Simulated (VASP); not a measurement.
A run of VASP 6.6.1 is set up as follows.

POSCAR

```
GaAs
1.0
    0.0000000000      2.8350000000      2.8350000000
    2.8350000000      0.0000000000      2.8350000000
    2.8350000000      2.8350000000      0.0000000000
Ga As
1 1
Direct
    0.0000000000      0.0000000000      0.0000000000
    0.2500000000      0.2500000000      0.2500000000
```

File INCAR.step1:

```
SYSTEM = GaAs
PREC = Accurate
ENCUT = 550
ISMEAR = 0
SIGMA = 0.1
LREAL = .FALSE.
LASPH = .TRUE.
NELM = 120
NBANDS = 16
GGA = PE
ALGO = Normal
EDIFF = 1E-5
LWAVE = .TRUE.
LCHARG = .FALSE.
GGA_COMPAT = .FALSE.
```

The input INCAR.step2:

```
SYSTEM = GaAs
PREC = Accurate
ENCUT = 550
EDIFF = 1E-6
ISMEAR = 0
SIGMA = 0.1
LREAL = .FALSE.
LASPH = .TRUE.
NELM = 120
ALGO = Normal
ISIF = 2
LWAVE = .FALSE.
LCHARG = .FALSE.
METAGGA = R2SCAN
LMIXTAU = .TRUE.
NBANDS = 16
ISTART = 1
GGA_COMPAT = .FALSE.
```

KPOINTS

```
Automatic mesh
0
G
  6 6 6
  0 0 0
```

Potentials or basis: VASP PAW PBE potentials, release 64 (Ga_d, As).

Launch:

```sh
$ cat potpaw_PBE.64/Ga_d/POTCAR potpaw_PBE.64/As/POTCAR > POTCAR
$ cp INCAR.step1 INCAR
$ mpirun -np 1 vasp_std > vasp.out
$ cp INCAR.step2 INCAR
$ mpirun -np 1 vasp_std > vasp.out
```

Question: What does it give for the pressure?

Answer: 0.0 GPa.

Question: What does it give for the band gap on the k mesh?

Answer: 0.93 eV.

Caveat: the PAW data sets were made with another functional, which shifts forces and pressure a little. A k mesh can miss the band edges.

Time and hardware: the r2SCAN single point behind this (2 atoms in its input) took 69 s (wall time) on one MPI rank of Intel Xeon (Emerald Rapids). The host was shared, so the time is rough.
